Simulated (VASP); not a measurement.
Here is a VASP 6.6.1 calculation.

File INCAR:

```
PREC = Accurate
ENCUT = 400
EDIFF = 1E-6
ISMEAR = 0
SIGMA = 0.04
LREAL = F
LASPH = T
NELM = 120
ALGO = Normal
ISIF = 2
LWAVE = F
LCHARG = F
LDIPOL = T
IDIPOL = 3
DIPOL = 0.5 0.5 0.498
GGA = PS
IVDW = 13
NBANDS = 34
GGA_COMPAT = F
NELMDL = -8
```

Contents of KPOINTS:

```
Automatic mesh
0
Gamma
  12 12 1
```

POSCAR

```
TaTeWSe3
1.0
    3.3818115583      0.0000000000      0.0000000000
   -1.6909057792      2.9287347203      0.0000000000
    0.0000000000      0.0000000000     25.0200000000
Se Ta W Te
3 1 1 1
Direct
    0.6666666667      0.3333333333      0.3066460473
    0.6666666667      0.3333333333      0.4407735579
    0.0000000000      0.0000000000      0.5546419056
    0.3333333333      0.6666666667      0.3739813073
    0.6666666667      0.3333333333      0.6191471663
    0.0000000000      0.0000000000      0.6936189686
```

Potentials or basis: VASP PAW PBE potentials, release 64 (Se, Ta_pv, W_sv, Te).

Launch:

```console
$ cat potpaw_PBE.64/Se/POTCAR potpaw_PBE.64/Ta_pv/POTCAR potpaw_PBE.64/W_sv/POTCAR potpaw_PBE.64/Te/POTCAR > POTCAR
$ mpirun -np 1 vasp_std > vasp.out
```

(1) Estimate the dispersion energy per atom.

(2) What does it give for the largest force?

Answers

(1) -0.223 eV.

(2) 0.051 eV/Å.

Caveat: the PAW data sets were made with another functional, which shifts forces and pressure a little; an odd number of electrons without spin polarisation forces a metal; a magnetic or distorted state may lie lower.

Run time: the PBEsol+D4 single point behind this (6 atoms in its input) took 3.5 min of wall time on one MPI rank of Intel Xeon 8481C. The host was shared with other jobs.
